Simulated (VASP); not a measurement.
# ZnO in VASP: a series of runs

Runs on ZnO. Level: PBE+D3(BJ). Tasks: single point.

All numbers are computed with VASP 6.6.1; they aren't measurements. Logs are shortened: lines on timing, memory, paths and dates and some standing lists are left out, and cuts for length are marked.

### 1 The cell of the first run

The cell holds a slab with vacuum, 2 atoms: a = 3.275 Å, b = 3.275 Å, c = 28.000 Å, α = 90.00°, β = 90.00°, γ = 120.00°.

### 2 Single point, PBE+D3(BJ)

INCAR

```
PREC = Accurate
ENCUT = 520
EDIFF = 1E-6
ISMEAR = 0
SIGMA = 0.02
LREAL = F
LASPH = T
NELM = 120
ALGO = Normal
ISIF = 2
LWAVE = F
LCHARG = F
LDIPOL = T
IDIPOL = 3
DIPOL = 0.5 0.5 0.500
GGA = PE
IVDW = 12
NBANDS = 16
GGA_COMPAT = F
NELMDL = -8
```

KPOINTS

```
regular mesh
0
Gamma
  9 9 1
```

POSCAR

```
ZnO
1.0
    3.2750000000      0.0000000000      0.0000000000
   -1.6375000000      2.8362331974      0.0000000000
    0.0000000000      0.0000000000     28.0000000000
Zn O
1 1
Direct
    0.3333333333      0.6666666667      0.5153035714
    0.6666666667      0.3333333333      0.4846964286
```

Potentials or basis: VASP PAW PBE potentials, release 64 (Zn, O).

Command:

```sh
> cat potpaw_PBE.64/Zn/POTCAR potpaw_PBE.64/O/POTCAR > POTCAR
> mpirun -np 1 vasp_std > vasp.out
```

OUTCAR:

```text
PREC = Accurate
   ENCUT = 520
   EDIFF = 1E-6
   ISMEAR = 0
   LREAL = F
   LASPH = T
   NELM = 120
   ISIF = 2
   GGA = PE
   IVDW = 12
   NELMDL = -8
 IVDW          = 12

 ion  position               nearest neighbor table
   1  0.333  0.667  0.515-   2 2.08   2 2.08   2 2.08
   2  0.667  0.333  0.485-   1 2.08   1 2.08   1 2.08

  LATTYP: Found a hexagonal cell.
 ALAT       =     3.2750000000
 C/A-ratio  =     8.5496183206

  Lattice vectors:

 A1 = (   3.2750000000,   0.0000000000,   0.0000000000)
 A2 = (  -1.6375000000,   2.8362331974,   0.0000000000)
 A3 = (   0.0000000000,   0.0000000000,  28.0000000000)

Analysis of symmetry for initial positions (statically):
=====================================================================
 Subroutine PRICEL returns:
 Original cell was already a primitive cell.

 Routine SETGRP: Setting up the symmetry group for a
 hexagonal supercell.

 Subroutine GETGRP returns: Found  6 space group operations
 (whereof  6 operations were pure point group operations)
 out of a pool of 24 trial point group operations.

The static configuration has the point symmetry C_3v.

Analysis of symmetry for dynamics (positions and initial velocities):
=====================================================================
 Subroutine PRICEL returns:
 Original cell was already a primitive cell.

 Routine SETGRP: Setting up the symmetry group for a
 hexagonal supercell.

 Subroutine GETGRP returns: Found  6 space group operations
 (whereof  6 operations were pure point group operations)
 out of a pool of 24 trial point group operations.

The dynamic configuration has the point symmetry C_3v.

 Subroutine INISYM returns: Found  6 space group operations
 (whereof  6 operations are pure point group operations),
 and found     1 'primitive' translations

----------------------------------------------------------------------------------------

                                     Primitive cell

  volume of cell :     260.0826

  direct lattice vectors                    reciprocal lattice vectors
     3.275000000  0.000000000  0.000000000     0.305343511  0.176290159  0.000000000
    -1.637500000  2.836233197  0.000000000     0.000000000  0.352580317  0.000000000
     0.000000000  0.000000000 28.000000000     0.000000000  0.000000000  0.035714286

  length of vectors
     3.275000000  3.275000000 28.000000000     0.352580317  0.352580317  0.035714286

  position of ions in fractional coordinates (direct lattice)
     0.333333333  0.666666667  0.515303571
[... 72 lines left out ...]
   ISYM   =      2    0-nonsym 1-usesym 2-fastsym
   POTIM  = 0.5000    time-step for ionic-motion
   TEBEG  =    0.0;   TEEND  =   0.0 temperature during run
   PSTRESS=    0.0 pullay stress
   NELECT =      18.0000    total number of electrons
   NUPDOWN=      -1.0000    fix difference up-down
   EMIN   =  10.00;   EMAX   =-10.00  energy-range for DOS
   EFERMI =   0.00;   METHOD = LEGACY
   ISMEAR =     0;   SIGMA  =   0.02  broadening in eV -4-tet -1-fermi 0-gaus
   EFERMI_NEDOS =   21; number of points for ismear=-14 and -15
   IALGO  =     38    algorithm
   IMIX   =      4    mixing-type and parameters
     AMIX     =   0.40;   BMIX     =  1.00
     AMIX_MAG =   1.60;   BMIX_MAG =  1.00
  volume/ion in A,a.u.               =     130.04       877.56
  Fermi-wavevector in a.u.,A,eV,Ry     =   0.672143  1.270167  6.146795  0.451777
  Thomas-Fermi vector in A             =   1.748175
   LORBIT       =      0    0 simple, 1 ext, 2 COOP (PROOUT), +10 PAW based schemes
   GGA     = PE    functional components
   LHFCALC =     F    Hartree Fock is set to
   AEXX    =    0.0000 exact exchange contribution
   IVDW    =    12    specifies the selected vdW correction
   LEPSILON=     F    determine dielectric tensor
   LRPA    =     F    only Hartree local field effects (RPA)
 non-spin polarized calculation
 Gauss-broadening in eV      SIGMA  =   0.02
  energy-cutoff  :      520.00
  volume of cell :      260.08
 maximum number of plane-waves:      7054
   NGX = 13   NGY = 13   NGZ =105

 dipolmoment           0.000000      0.000000      0.000000 electrons x Angstroem

 number of electron      18.0000008 magnetization

 dipolmoment           0.000000      0.000000     -0.227303 electrons x Angstroem

 Free energy of the ion-electron system (eV)
  ---------------------------------------------------
  ext. energy  EPLUGINS =         0.00000000
  ---------------------------------------------------
  free energy    TOTEN  =        -7.19627322 eV

  energy without entropy =       -7.19627322  energy(sigma->0) =       -7.19627322

 E-fermi :  -5.0467     XC(G=0):  -1.5718

 val. band max:       -5.2066681676   @ k =   0.0000   0.0000   0.0000
 cond. band min:      -4.4518717129   @ k =   0.0000   0.0000   0.0000
 fundamental gap:      0.7547964547
 Fermi energy:        -5.0466561473

 k-point     1 :       0.0000    0.0000    0.0000
  band No.  band energies     occupation
      1     -21.5924      2.00000
      2     -10.6862      2.00000
      3     -10.6862      2.00000
      4     -10.6075      2.00000
      5     -10.2212      2.00000
      6     -10.2212      2.00000
[... 205 lines left out ...]
      3     -10.3659      2.00000
      4     -10.3064      2.00000
      5     -10.1757      2.00000
      6      -9.9395      2.00000
[... 8 lines left out ...]
     15       4.6247      0.00000
     16       4.8755      0.00000

------------------------ aborting loop because EDIFF is reached ----------------------------------------

 vacuum level on the upper side and lower side of the slab       (xc-potential included)        -2.180         2.164

 Edisp (eV)   -0.16001

 E8    (eV) :    -0.0644

  FORCE on cell =-STRESS in cart. coord.  units (eV):
  Direction    XX          YY          ZZ          XY          YZ          ZX
  --------------------------------------------------------------------------------------
  -------------------------------------------------------------------------------------
  Total      -2.32857    -2.32857    -2.87061     0.00000     0.00000     0.00000
  in kB     -14.34458   -14.34458   -17.68370     0.00000     0.00000     0.00000
  external pressure =      -15.46 kB  Pullay stress =        0.00 kB

 VOLUME and BASIS-vectors are now :
 -----------------------------------------------------------------------------
  energy-cutoff  :      520.00
  volume of cell :      260.08
      direct lattice vectors                 reciprocal lattice vectors
     3.275000000  0.000000000  0.000000000     0.305343511  0.176290159  0.000000000
    -1.637500000  2.836233197  0.000000000     0.000000000  0.352580317  0.000000000
     0.000000000  0.000000000 28.000000000     0.000000000  0.000000000  0.035714286

 POSITION                                       TOTAL-FORCE (eV/Angst)
 -----------------------------------------------------------------------------------
     -0.00000      1.89082     14.42850        -0.000000      0.000000     -3.344130
      1.63750      0.94541     13.57150         0.000000     -0.000000      3.344130
 -----------------------------------------------------------------------------------
    total drift:                                0.000001     -0.000000     -0.001068

  FREE ENERGIE OF THE ION-ELECTRON SYSTEM (eV)
  ---------------------------------------------------
  free  energy   TOTEN  =        -7.3562806468 eV

  energy  without entropy=       -7.3562806468  energy(sigma->0) =       -7.35628065

 vacuum level on the upper side and lower side of the slab        -1.612         2.816
```

OSZICAR:

```text
N       E                     dE             d eps       ncg     rms          rms(c)
DAV:   1     0.114239589335E+03    0.11424E+03   -0.64133E+03   384   0.808E+02
DAV:   2     0.923577185615E+01   -0.10500E+03   -0.97452E+02   536   0.186E+02
DAV:   3    -0.938026157181E+01   -0.18616E+02   -0.18411E+02   408   0.809E+01
[... 19 lines left out ...]
DAV:  23    -0.719625838193E+01   -0.28733E-04   -0.10787E-06   392   0.107E-02    0.320E-03
DAV:  24    -0.719626598933E+01   -0.76074E-05   -0.41234E-07   368   0.976E-03    0.145E-03
DAV:  25    -0.719627070029E+01   -0.47110E-05   -0.40654E-07   352   0.398E-03    0.362E-04
DAV:  26    -0.719627260872E+01   -0.19084E-05   -0.78106E-08   352   0.176E-03    0.528E-04
DAV:  27    -0.719627322197E+01   -0.61326E-06   -0.19837E-08   408   0.110E-03
   1 F= -.73562806E+01 E0= -.73562806E+01  d E =-.442423E-31
```

Wall time 2.5 min (1 thread of Intel Xeon 8481C, shared host); peak memory 0.36 GiB.

What came out:

| Quantity | Value |
| --- | --- |
| Free energy | -7.3563 eV |
| Largest force | 3.344 eV/Å |
| Band gap on the k mesh | 0.75 eV |
| Dispersion energy per atom | -0.080 eV |

Forces in eV/Å, atoms in the order of the input:
```
Zn   0.000  0.000 -3.344
O    0.000  0.000  3.344
```

Caveat: semilocal functionals underestimate gaps, and a narrow one can read as zero.

### 3 Single point, PBE+D3(BJ)

This run uses another cell than the first one.

INCAR

```
ALGO = Normal ; DIPOL = 0.5 0.5 0.500
EDIFF = 1E-6 ; ENCUT = 520
GGA = PE ; GGA_COMPAT = F
IDIPOL = 3 ; ISIF = 2
ISMEAR = 0 ; IVDW = 12
LASPH = T ; LCHARG = F
LDIPOL = T ; LREAL = F
LWAVE = F ; NBANDS = 16
NELM = 120 ; NELMDL = -8
PREC = Accurate ; SIGMA = 0.02
```

KPOINTS

```
k-points
0
Gamma
  9 9 1
```

POSCAR

```
ZnO
1.0
    3.2330000000      0.0000000000      0.0000000000
   -1.6165000000      2.7998601304      0.0000000000
    0.0000000000      0.0000000000     28.0000000000
Zn O
1 1
Direct
    0.3333333333      0.6666666667      0.5051071429
    0.6666666667      0.3333333333      0.4948928571
```

Potentials or basis: VASP PAW PBE potentials, release 64 (Zn, O).

Command:

```sh
> cat potpaw_PBE.64/Zn/POTCAR potpaw_PBE.64/O/POTCAR > POTCAR
> mpirun -np 1 vasp_std > vasp.out
```

Run time: 97 s. Hardware: 1 thread of Intel Xeon 8481C, shared host; peak memory 0.36 GiB.

Results (log left out):

```yaml
Free_energy: -8.5200 eV
Largest_force: 0.762 eV/Å
Band_gap_on_the_k_mesh: 1.53 eV
Dispersion_energy_per_atom: -0.083 eV
```

Forces on the atoms (eV/Å):
```
Zn   0.000  0.000 -0.762
O    0.000  0.000  0.762
```

Levels at points of the mesh, in eV from the valence-band top:
```csv
k point,band 6,band 7,band 8,band 9,band 10,band 11,band 12,band 13
"(0.00, 0.00, 0.00)",-4.82,-2.72,0.00,0.00,1.53,4.08,4.54,5.24
```
